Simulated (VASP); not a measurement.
The system is Ni.

```
CELL_PARAMETERS angstrom
0.00000 1.77280 1.77280
1.77280 0.00000 1.77280
1.77280 1.77280 0.00000
ATOMIC_POSITIONS crystal
Ni 0.00000 0.00000 0.00000
```

Base run:

```yaml
Program: VASP 6.6.1
Functional: PBE
Potentials_or_basis: VASP PAW PBE potentials, release 64 (Ni)
Cutoff: 600 eV
k_mesh: 11 × 11 × 11
Occupations: gaussian, width 0.1 eV
Spin: collinear spin, ferromagnetic start
Starting_moments: "[1.61] μB"
Fixed_moment: 1.61 μB
```

Its results: pressure 8.9 GPa; site moments Ni +1.53 μB.

Question: After a change of settings the same cell gave: pressure 4.4 GPa; site moments Ni +1.33 μB. Which change was it?
A. fixed moment from 1.61 μB to 0.46 μB; moments at the start from [1.61] to [0.46]
B. fixed moment from 1.61 μB to 0.23 μB; moments at the start from [1.61] to [0.23]
C. fixed moment from 1.61 μB to 1.38 μB; moments at the start from [1.61] to [1.38]
D. fixed moment from 1.61 μB to 1.15 μB; moments at the start from [1.61] to [1.15]

Answer: C.

Caveats: the cell stands under pressure; the total moment is fixed, so each spin has its own Fermi level and the state may be an excited one.

Cost: 6 timed runs behind this (PBE single point) took 13 to 26 s of wall time each (median 21 s), on one MPI rank of various AMD EPYC and Intel Xeon processors. Launch command: `mpirun -np 1 vasp_std > vasp.out`. The hosts were shared with other jobs.
